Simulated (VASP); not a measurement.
Input of a VASP 6.6.1 run:

INCAR

```
SYSTEM = Ti5Si
  PREC = Accurate
  ENCUT = 500
  EDIFF = 1E-6
  ISMEAR = 0
  SIGMA = 0.2
  LREAL = .False.
  LASPH = .True.
  NELM = 120
  ALGO = Normal
  ISIF = 2
  LWAVE = .False.
  LCHARG = .False.
  GGA = PS
  NBANDS = 41
  GGA_COMPAT = .False.
```

The input KPOINTS:

```
regular mesh
0
Gamma
  6 6 6
  0 0 0
```

Contents of POSCAR:

```
Ti5Si
1.0
    2.5228393509      1.4565619783      4.4409048145
   -2.5228393509      1.4565619783      4.4409048145
    0.0000000000     -2.9131239567      4.4409048145
Ti Si
5 1
Direct
    0.1514396700      0.1514396700      0.1514396700
    0.6053500000      0.3946500000      0.0000000000
    0.0000000000      0.6053500000      0.3946500000
    0.8485603300      0.8485603300      0.8485603300
    0.3946500000      0.0000000000      0.6053500000
    0.5000000000      0.5000000000      0.5000000000
```

Potentials or basis: VASP PAW PBE potentials, release 64 (Ti_sv, Si).

Run with:

```bash
$ cat potpaw_PBE.64/Ti_sv/POTCAR potpaw_PBE.64/Si/POTCAR > POTCAR
$ mpirun -np 1 vasp_std > vasp.out
```

**Question.** Predict the pressure.

**Answer.** -4.5 GPa.

**Question.** Predict the band gap on the k mesh.

**Answer.** Zero (bands 32 and 33 overlap by 0.49 eV).

**Question.** Estimate the largest force.

**Answer.** 0.070 eV/Å.

Forces in eV/Å, atoms in the order of the input:
```
Ti   0.000  0.000  0.009
Ti  -0.070  0.000  0.000
Ti   0.035 -0.060  0.000
Ti   0.000  0.000 -0.009
Ti   0.035  0.060  0.000
Si   0.000  0.000  0.000
```

Caveat: the cell stands under tension; the PAW data sets were made with another functional, which shifts forces and pressure a little.

Time and hardware: the PBEsol single point behind this (6 atoms in its input) needed 2.4 min (wall time) on one MPI rank of Intel Xeon 8481C. The host was shared with other jobs, which can slow a run.
